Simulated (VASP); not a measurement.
# AlRu (P4/mmm) in VASP: notebook

Runs on AlRu. Level: PBEsol. Tasks: electric field gradients.

Everything below comes from runs of VASP 6.6.1. Logs are shortened: lines on timing, memory, paths and dates and some standing lists are left out, and cuts for length are marked.

## 1. The cell of the first run

The structure is tetragonal, space group P4/mmm (No. 123). The conventional cell has a = 2.992 Å, b = 2.992 Å, c = 3.051 Å, α = 90.00°, β = 90.00°, γ = 90.00°. Al (site symmetry 4/mmm) has 8 Ru at 2.61 Å and 6 Al at 2.99 to 3.05 Å within 3.4 Å. Ru (site symmetry 4/mmm) has 8 Al at 2.61 Å and 6 Ru at 2.99 to 3.05 Å within 3.4 Å.

## 2. Electric field gradients, PBEsol (zz strain of +2 %)

File INCAR:

```
  ALGO = Normal
  EDIFF = 1E-8
  ENCUT = 400
  GGA = PS
  GGA_COMPAT = F
  ISIF = 2
  ISMEAR = -1
  LASPH = T
  LCHARG = F
  LEFG = T
  LREAL = F
  LWAVE = F
  NBANDS = 16
  NELM = 120
  PREC = Accurate
  SIGMA = 0.05
```

File KPOINTS:

```
k-points
0
Gamma
  12 12 12
```

File POSCAR:

```
AlRu
1.0
    2.9916000000      0.0000000000      0.0000000000
    0.0000000000      2.9916000000      0.0000000000
    0.0000000000      0.0000000000      3.0514320000
Al Ru
1 1
Direct
    0.0000000000      0.0000000000      0.0000000000
    0.5000000000      0.5000000000      0.5000000000
```

Potentials or basis: VASP PAW PBE potentials, release 64 (Al, Ru_pv).

The run is started by

```sh
$ cat potpaw_PBE.64/Al/POTCAR potpaw_PBE.64/Ru_pv/POTCAR > POTCAR
$ mpirun -np 1 vasp_std > vasp.out
```

OUTCAR:

```text
EDIFF = 1E-8
   ENCUT = 400
   GGA = PS
   ISIF = 2
   ISMEAR = -1
   LASPH = T
   LREAL = F
   NELM = 120
   PREC = Accurate

 ion  position               nearest neighbor table
   1  0.000  0.000  0.000-   2 2.61   2 2.61   2 2.61   2 2.61   2 2.61   2 2.61   2 2.61   2 2.61

   2  0.500  0.500  0.500-   1 2.61   1 2.61   1 2.61   1 2.61   1 2.61   1 2.61   1 2.61   1 2.61

  LATTYP: Found a simple tetragonal cell.
 ALAT       =     2.9916000000
 C/A-ratio  =     1.0200000000

  Lattice vectors:

 A1 = (   2.9916000000,   0.0000000000,   0.0000000000)
 A2 = (   0.0000000000,   2.9916000000,   0.0000000000)
 A3 = (   0.0000000000,   0.0000000000,   3.0514320000)

Analysis of symmetry for initial positions (statically):
=====================================================================
 Subroutine PRICEL returns:
 Original cell was already a primitive cell.

 Routine SETGRP: Setting up the symmetry group for a
 simple tetragonal supercell.

 Subroutine GETGRP returns: Found 16 space group operations
 (whereof 16 operations were pure point group operations)
 out of a pool of 16 trial point group operations.

The static configuration has the point symmetry D_4h.

Analysis of symmetry for dynamics (positions and initial velocities):
=====================================================================
 Subroutine PRICEL returns:
 Original cell was already a primitive cell.

 Routine SETGRP: Setting up the symmetry group for a
 simple tetragonal supercell.

 Subroutine GETGRP returns: Found 16 space group operations
 (whereof 16 operations were pure point group operations)
 out of a pool of 16 trial point group operations.

The dynamic configuration has the point symmetry D_4h.

 Subroutine INISYM returns: Found 16 space group operations
 (whereof 16 operations are pure point group operations),
 and found     1 'primitive' translations

----------------------------------------------------------------------------------------

                                     Primitive cell

  volume of cell :      27.3093

  direct lattice vectors                    reciprocal lattice vectors
     2.991600000  0.000000000  0.000000000     0.334269287  0.000000000  0.000000000
     0.000000000  2.991600000  0.000000000     0.000000000  0.334269287  0.000000000
     0.000000000  0.000000000  3.051432000     0.000000000  0.000000000  0.327714988

  length of vectors
     2.991600000  2.991600000  3.051432000     0.334269287  0.334269287  0.327714988

  position of ions in fractional coordinates (direct lattice)
     0.000000000  0.000000000  0.000000000
     0.500000000  0.500000000  0.500000000

  ion indices of the primitive-cell ions
   primitive index   ion index
                 1           1
                 2           2

----------------------------------------------------------------------------------------

 KPOINTS: k-points

Automatic generation of k-mesh.
 Grid dimensions read from file:
 generate k-points for:   12   12   12

 Generating k-lattice:

  Cartesian coordinates                     Fractional coordinates (reciprocal lattice)
     0.027855774  0.000000000  0.000000000     0.083333333  0.000000000  0.000000000
     0.000000000  0.027855774  0.000000000     0.000000000  0.083333333  0.000000000
     0.000000000  0.000000000  0.027309582     0.000000000  0.000000000  0.083333333

  Length of vectors
     0.027855774  0.027855774  0.027309582

  Shift w.r.t. Gamma in fractional coordinates (k-lattice)
     0.000000000  0.000000000  0.000000000

 Subroutine IBZKPT returns following result:
 ===========================================

 Found    196 irreducible k-points:

 Following reciprocal coordinates:
            Coordinates               Weight
  0.000000  0.000000  0.000000      1.000000
  0.083333  0.000000  0.000000      4.000000
  0.166667  0.000000  0.000000      4.000000
  0.250000  0.000000  0.000000      4.000000
  0.333333  0.000000  0.000000      4.000000
  0.416667  0.000000  0.000000      4.000000
[... 16 lines left out ...]
  0.333333  0.333333  0.000000      4.000000
  0.416667  0.333333  0.000000      8.000000
 [... further k-points ...]
   k-points           NKPTS =    196   k-points in BZ     NKDIM =    196   number of bands    NBANDS=     16
   number of dos      NEDOS =    301   number of ions     NIONS =      2
   total plane-waves  NPLWV =   8000
   dimension x,y,z NGX =    20 NGY =   20 NGZ =   20
   dimension x,y,z NGXF=    40 NGYF=   40 NGZF=   40
   ions per type =               1   1
   NGX,Y,Z   is equivalent  to a cutoff of  11.11, 11.11, 10.90 a.u.
   NGXF,Y,Z  is equivalent  to a cutoff of  22.23, 22.23, 21.79 a.u.
 SYSTEM =  unknown system
   PREC   = accura    normal or accurate (medium, high low for compatibility)
   ISTART =      0    job   : 0-new  1-cont  2-samecut
   ICHARG =      2    charge: 1-file 2-atom 10-const
   ISPIN  =      1    spin polarized calculation?
   LNONCOLLINEAR =      F non collinear calculations
   LSORBIT =      F    spin-orbit coupling
   LASPH  =      T    aspherical Exc in radial PAW
   ENCUT  =  400.0 eV  29.40 Ry    5.42 a.u.   4.88  4.88  4.98*2*pi/ulx,y,z
   NELM   =    120;   NELMIN=  2; NELMDL= -5     # of ELM steps
   EDIFF  = 0.1E-07   stopping-criterion for ELM
   LREAL  =      F    real-space projection
   EDIFFG = 0.1E-06   stopping-criterion for IOM
   NSW    =      0    number of steps for IOM
   IBRION =     -1    ionic relax: 0-MD 1-quasi-New 2-CG
   NFREE  =      0    steps in history (QN), initial steepest desc. (CG)
   ISIF   =      2    stress and relaxation
   ISYM   =      2    0-nonsym 1-usesym 2-fastsym
   POTIM  = 0.5000    time-step for ionic-motion
   TEBEG  =    0.0;   TEEND  =   0.0 temperature during run
   PSTRESS=    0.0 pullay stress
   NELECT =      17.0000    total number of electrons
   NUPDOWN=      -1.0000    fix difference up-down
   EMIN   =  10.00;   EMAX   =-10.00  energy-range for DOS
   EFERMI =   0.00;   METHOD = LEGACY
   ISMEAR =    -1;   SIGMA  =   0.05  broadening in eV -4-tet -1-fermi 0-gaus
   EFERMI_NEDOS =   21; number of points for ismear=-14 and -15
   IALGO  =     38    algorithm
   IMIX   =      4    mixing-type and parameters
     AMIX     =   0.40;   BMIX     =  1.00
     AMIX_MAG =   1.60;   BMIX_MAG =  1.00
  volume/ion in A,a.u.               =      13.65        92.15
  Fermi-wavevector in a.u.,A,eV,Ry     =   1.397830  2.641515 26.584798  1.953928
  Thomas-Fermi vector in A             =   2.521047
   LORBIT       =      0    0 simple, 1 ext, 2 COOP (PROOUT), +10 PAW based schemes
   GGA     = PS    functional components
   LHFCALC =     F    Hartree Fock is set to
   AEXX    =    0.0000 exact exchange contribution
   IVDW    =     0    specifies the selected vdW correction
   LEPSILON=     F    determine dielectric tensor
   LRPA    =     F    only Hartree local field effects (RPA)
 non-spin polarized calculation
  energy-cutoff  :      400.00
  volume of cell :       27.31
 maximum number of plane-waves:       512
 NGX is ok and might be reduce to    20

 number of electron      16.9999989 magnetization

 Free energy of the ion-electron system (eV)
  ---------------------------------------------------
  ext. energy  EPLUGINS =         0.00000000
  ---------------------------------------------------
  free energy    TOTEN  =       -15.50600525 eV

  energy without entropy =      -15.49366753  energy(sigma->0) =      -15.49983639

 E-fermi :  10.3163     XC(G=0): -12.5858

 val. band max:       10.3158765409   @ k =   0.0000   0.0000   0.0833
 cond. band min:      10.3178713668   @ k =   0.1667   0.0000   0.4167
 fundamental gap:      0.0019948260
 Fermi energy:        10.3163107284

 k-point     1 :       0.0000    0.0000    0.0000
  band No.  band energies     occupation
      1     -31.4048      2.00000
      2     -31.3784      2.00000
      3     -31.3784      2.00000
      4       0.7521      2.00000
      5       6.8290      2.00000
      6       6.8430      2.00000
[... 8 lines left out ...]
     15      22.3263      0.00000
     16      25.0393      0.00000

 k-point     2 :       0.0833    0.0000    0.0000
  band No.  band energies     occupation
      1     -31.4037      2.00000
      2     -31.3928      2.00000
      3     -31.3775      2.00000
      4       0.8849      2.00000
      5       6.8776      2.00000
      6       6.8900      2.00000
[... 8 lines left out ...]
     15      22.3275      0.00000
     16      25.4971      0.00000
[... 387 lines left out ...]
      5       6.5778      2.00000
      6       8.2611      2.00000
[... 8 lines left out ...]
     15      22.6155      0.00000
     16      24.7060      0.00000

 k-point    24 :       0.4167    0.3333    0.0000
  band No.  band energies     occupation
      1     -31.5544      2.00000
      2     -31.5131      2.00000
      3     -31.3745      2.00000
      4       4.4531      2.00000
      5       6.4919      2.00000
      6       8.5125      2.00000
[... 8 lines left out ...]
     15      22.4410      0.00000
     16      25.0566      0.00000

 [... further k-points ...]
[... 5 lines left out ...]
  --------------------------------------------------------------------------------------
  -------------------------------------------------------------------------------------
  Total       -1.1029945     -1.1029945     -1.6665500      0.0000000      0.0000000      0.0000000
  in kB      -64.7102658    -64.7102658    -97.7728311      0.0000000      0.0000000      0.0000000
  external PRESSURE =     -75.7311209 kB  Pullay stress =       0.0000000 kB

 VOLUME and BASIS-vectors are now :
 -----------------------------------------------------------------------------
  energy-cutoff  :      400.00
  volume of cell :       27.31
      direct lattice vectors                 reciprocal lattice vectors
     2.991600000  0.000000000  0.000000000     0.334269287  0.000000000  0.000000000
     0.000000000  2.991600000  0.000000000     0.000000000  0.334269287  0.000000000
     0.000000000  0.000000000  3.051432000     0.000000000  0.000000000  0.327714988

 POSITION                                       TOTAL-FORCE (eV/Angst)
 -----------------------------------------------------------------------------------
      0.00000      0.00000      0.00000         0.000000      0.000000      0.000000
      1.49580      1.49580      1.52572         0.000000      0.000000      0.000000
 -----------------------------------------------------------------------------------
    total drift:                               -0.000000      0.000000     -0.000000

  FREE ENERGIE OF THE ION-ELECTRON SYSTEM (eV)
  ---------------------------------------------------
  free  energy   TOTEN  =       -15.5060052545 eV

  energy  without entropy=      -15.4936675279  energy(sigma->0) =      -15.49983639

 Electric field gradients (V/A^2)
---------------------------------------------------------------------
 ion       V_xx      V_yy      V_zz      V_xy      V_xz      V_yz
---------------------------------------------------------------------
   1       0.025     0.025    -0.049    -0.000    -0.000    -0.000
   2      -6.005    -6.005    12.010     0.000    -0.000     0.000
---------------------------------------------------------------------

 Electric field gradients after diagonalization (V/A^2)
 (convention: |V_zz| > |V_xx| > |V_yy|)
----------------------------------------------------------------------
 ion       V_xx      V_yy      V_zz     asymmetry (V_yy - V_xx)/ V_zz
----------------------------------------------------------------------
   1       0.025     0.025    -0.049       0.000
   2      -6.005    -6.005    12.010       0.000
----------------------------------------------------------------------

           NMR quadrupolar parameters

 Cq : quadrupolar parameter    Cq=e*Q*V_zz/h
 eta: asymmetry parameters     (V_yy - V_xx)/ V_zz
 Q  : nuclear electric quadrupole moment in mb (millibarn)
----------------------------------------------------------------------
 ion       Cq(MHz)       eta       Q (mb)
----------------------------------------------------------------------
   1      -0.000       0.000       1.000
   2       0.029       0.000       1.000
----------------------------------------------------------------------
```

Run time: 38 s. Hardware: 1 thread of Intel Xeon (Emerald Rapids), shared host; peak memory 0.17 GiB.

Results:

- Free energy: -15.5060 eV
- Pressure: -7.6 GPa
- Band gap on the k mesh: zero (an odd number of electrons rules out a gap without spin polarisation)
- Largest electric field gradient by atom: Al -0.0; Ru +12.0 V/Å²

Levels at points of the mesh, in eV from the Fermi level:
```
           k point  band 7  band 8  band 9  band 10  band 11  band 12
(0.00, 0.00, 0.00)    0.15    0.15    0.27     5.59     6.18     6.18
(0.50, 0.00, 0.00)   -1.71   -1.48    0.41     2.33     7.45    10.56
(0.50, 0.50, 0.00)   -1.28   -1.24   -1.24     1.57     5.33     6.16
(0.00, 0.00, 0.50)   -1.47   -1.47    0.49     1.99     7.48    11.07
(0.50, 0.00, 0.50)   -1.31   -1.09   -1.03     1.44     5.07     6.04
(0.50, 0.50, 0.50)    1.50    1.65    2.49     3.98     4.10     4.10
```

Electric field gradients, principal values (V/Å²):
```csv
atom,least,middle,greatest (by size)
1 Al,0.025,0.025,-0.049
2 Ru,-6.005,-6.005,12.010
```

Caveat: the cell differs from its parent crystal (zz strain of +2 %); the cell stands under tension; without QUAD_EFG the Cq values of the log hold for a quadrupole moment of 1 mb, not for the nuclei; the PAW data sets were made with another functional, which shifts forces and pressure a little.

## 3. Electric field gradients, PBEsol (equal xx and yy strain of +1 %)

File INCAR:

```
SYSTEM = AlRu
ALGO = Normal ; EDIFF = 1E-8
ENCUT = 400 ; GGA = PS
GGA_COMPAT = .False. ; ISIF = 2
ISMEAR = -1 ; LASPH = .True.
LCHARG = .False. ; LEFG = .True.
LREAL = .False. ; LWAVE = .False.
NBANDS = 16 ; NELM = 120
PREC = Accurate ; SIGMA = 0.05
```

File KPOINTS:

```
k-points
0
Gamma
  12 12 12
  0 0 0
```

File POSCAR:

```
AlRu
1.0
    3.0215160000      0.0000000000      0.0000000000
    0.0000000000      3.0215160000      0.0000000000
    0.0000000000      0.0000000000      2.9916000000
Al Ru
1 1
Direct
    0.0000000000      0.0000000000      0.0000000000
    0.5000000000      0.5000000000      0.5000000000
```

Potentials or basis: VASP PAW PBE potentials, release 64 (Al, Ru_pv).

The run is started by

```sh
$ cat potpaw_PBE.64/Al/POTCAR potpaw_PBE.64/Ru_pv/POTCAR > POTCAR
$ mpirun -np 1 vasp_std > vasp.out
```

OUTCAR:

```text
SYSTEM = AlRu
   EDIFF = 1E-8
   ENCUT = 400
   GGA = PS
   ISIF = 2
   ISMEAR = -1
   LASPH = .True.
   LREAL = .False.
   NELM = 120
   PREC = Accurate

 ion  position               nearest neighbor table
   1  0.000  0.000  0.000-   2 2.61   2 2.61   2 2.61   2 2.61   2 2.61   2 2.61   2 2.61   2 2.61

   2  0.500  0.500  0.500-   1 2.61   1 2.61   1 2.61   1 2.61   1 2.61   1 2.61   1 2.61   1 2.61

  LATTYP: Found a simple tetragonal cell.
 ALAT       =     3.0215160000
 C/A-ratio  =     0.9900990099

  Lattice vectors:

 A1 = (   3.0215160000,   0.0000000000,   0.0000000000)
[... 670 lines left out ...]
  free  energy   TOTEN  =       -15.5086266283 eV

  energy  without entropy=      -15.4963449586  energy(sigma->0) =      -15.50248579

 Electric field gradients (V/A^2)
---------------------------------------------------------------------
 ion       V_xx      V_yy      V_zz      V_xy      V_xz      V_yz
---------------------------------------------------------------------
   1       0.007     0.007    -0.014     0.000    -0.000    -0.000
   2       2.997     2.997    -5.994     0.000     0.000     0.000
---------------------------------------------------------------------

 Electric field gradients after diagonalization (V/A^2)
 (convention: |V_zz| > |V_xx| > |V_yy|)
----------------------------------------------------------------------
 ion       V_xx      V_yy      V_zz     asymmetry (V_yy - V_xx)/ V_zz
----------------------------------------------------------------------
   1       0.007     0.007    -0.014       0.000
   2       2.997     2.997    -5.994       0.000
----------------------------------------------------------------------

           NMR quadrupolar parameters

 Cq : quadrupolar parameter    Cq=e*Q*V_zz/h
 eta: asymmetry parameters     (V_yy - V_xx)/ V_zz
 Q  : nuclear electric quadrupole moment in mb (millibarn)
----------------------------------------------------------------------
 ion       Cq(MHz)       eta       Q (mb)
----------------------------------------------------------------------
   1      -0.000       0.000       1.000
   2      -0.014       0.000       1.000
----------------------------------------------------------------------
```

stdout:

```text
POSCAR found type information on POSCAR AlRu
 POSCAR found :  2 types and       2 ions
 scaLAPACK will be used
 -----------------------------------------------------------------------------
|                                                                             |
|                                                                             |
|     You enforced a specific xc type in the INCAR file but a different       |
|     I HOPE YOU KNOW WHAT YOU ARE DOING!                                     |
|                                                                             |
 -----------------------------------------------------------------------------

 LDA part: xc-table for (Slater+PW92), standard interpolation
 POSCAR, INCAR and KPOINTS ok, starting setup
 FFT: planning ... GRIDC
 FFT: planning ... GRID_SOFT
 FFT: planning ... GRID
 WAVECAR not read
 entering main loop
ion   1

ion   2
```

It took 46 s on 1 thread of Intel Xeon 8481C, shared host; peak memory 0.17 GiB.

Results:

* Free energy: -15.5086 eV
* Pressure: -7.6 GPa
* Band gap on the k mesh: zero (an odd number of electrons rules out a gap without spin polarisation)
* Largest electric field gradient by atom: Al -0.0; Ru -6.0 V/Å²

Electric field gradients, principal values (V/Å²):
```csv
atom,least,middle,greatest (by size)
1 Al,0.007,0.007,-0.014
2 Ru,2.997,2.997,-5.994
```

Caveat: the cell differs from its parent crystal (equal xx and yy strain of +1 %); the cell stands under tension; without QUAD_EFG the Cq values of the log hold for a quadrupole moment of 1 mb, not for the nuclei; the PAW data sets were made with another functional, which shifts forces and pressure a little.
